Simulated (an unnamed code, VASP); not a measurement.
## In2GaP3 in VASP and in the unnamed code

```xyz
6
Lattice="4.1073 0.0000 0.0000 -2.0537 3.5570 0.0000 0.0000 0.0000 10.0979" Properties=species:S:1:pos:R:3 pbc="T T T"
In    0.0000    0.0000   10.0292
In    2.0537    1.1857    3.4230
Ga    0.0000    2.3714    6.7224
P     0.0000    0.0000    7.4479
P     0.0000    2.3714    4.3400
P     2.0537    1.1857    0.8555
```

Alike in both runs: task single point; functional PBE; k mesh 12 × 12 × 4; occupations gaussian, width 0.02 eV; no spin polarisation.

|  | VASP | unnamed code |
| --- | --- | --- |
| version | VASP 6.6.1 | unnamed code |
| potentials or method | VASP PAW PBE potentials, release 64 (In_d, Ga_d, P) | scalar-relativistic, plane waves, PAW |
| plane-wave cutoff (eV) | 520 | 420 |
| valence electrons in the cell | 54 | 54 |

```tsv
	VASP	unnamed code	unnamed code less VASP
gap on the k mesh at the Fermi level (eV)	0.42	0.42	+0.006
least direct gap on the mesh (eV)	0.42	0.42	+0.006
pressure (GPa)	0.0	0.0	+0.04
```

Run times:

- unnamed code: 255 s of wall time on 1 thread of an Arm Neoverse V2, started by `dft run input.yaml --threads 1 --pin off --max-ram 2560MiB --backend cpu --events-out ev --progress --plain --runs-dir out`.

Each run was timed once on a host shared with other jobs, which can slow it. A time includes anything else that the run computed. The unnamed code was a development build.
